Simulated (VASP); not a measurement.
Write the native input for VASP 6.6.1 that does the following.

```
Task                   : single point
Functional             : r2SCAN
Potentials or basis    : VASP PAW PBE potentials, release 64 (Ag)
Cutoff                 : 520 eV
k mesh                 : 20 × 20 × 20
Occupations            : gaussian, width 0.15 eV
Spin                   : no spin polarisation
Dipole correction      : no
Further INCAR settings : ALGO = Normal; EDIFF = 1e-06; NBANDS = 12
```

Crystal: Ag.

```
Ag
1.0
     0.00000    1.98181    2.04310
     1.98181    0.00000    2.04310
     1.98181    1.98181    0.00000
Ag
1
Direct
  0.00000 0.00000 0.00000
```

This cell differs from its parent crystal: strain -0.030 along x and y, +0.000 along z.

One way to write it, as run:

POSCAR

```
Ag
1.0
    0.0000000000      1.9818070000      2.0431000000
    1.9818070000      0.0000000000      2.0431000000
    1.9818070000      1.9818070000      0.0000000000
Ag
1
Direct
    0.0000000000      0.0000000000      0.0000000000
```

INCAR.step1

```
  ALGO = Normal
  EDIFF = 1E-4
  ENCUT = 520
  GGA = PE
  ISMEAR = 0
  LASPH = T
  LCHARG = F
  LREAL = F
  LWAVE = T
  NBANDS = 12
  NELM = 80
  PREC = Accurate
  SIGMA = 0.15
```

INCAR.step2

```
  ALGO = Normal
  EDIFF = 1E-6
  ENCUT = 520
  ISIF = 2
  ISMEAR = 0
  ISTART = 1
  LASPH = T
  LCHARG = F
  LMIXTAU = T
  LREAL = F
  LWAVE = F
  METAGGA = R2SCAN
  NBANDS = 12
  NELM = 80
  PREC = Accurate
  SIGMA = 0.15
```

KPOINTS

```
k-points
0
Gamma
  20 20 20
```

Potentials or basis: VASP PAW PBE potentials, release 64 (Ag).

Launch:

```sh
$ cat potpaw_PBE.64/Ag/POTCAR > POTCAR
$ cp INCAR.step1 INCAR
$ mpirun -np 1 vasp_std > vasp.out
$ cp INCAR.step2 INCAR
$ mpirun -np 1 vasp_std > vasp.out
```

It gave:

```
Pressure               : 9.8 GPa
Band gap on the k mesh : zero (an odd number of electrons rules out a gap without spin polarisation)
```

Caveat: the cell differs from its parent crystal (strain -0.030 along x and y, +0.000 along z); the cell stands under pressure; the PAW data sets were made with another functional, which shifts forces and pressure a little.

It took 6.7 min on 1 thread of Intel(R) Xeon(R) Platinum 8259CL CPU @ 2.50GHz (Skylake/Cascade Lake), on a shared host, peak memory 0.24 GiB.
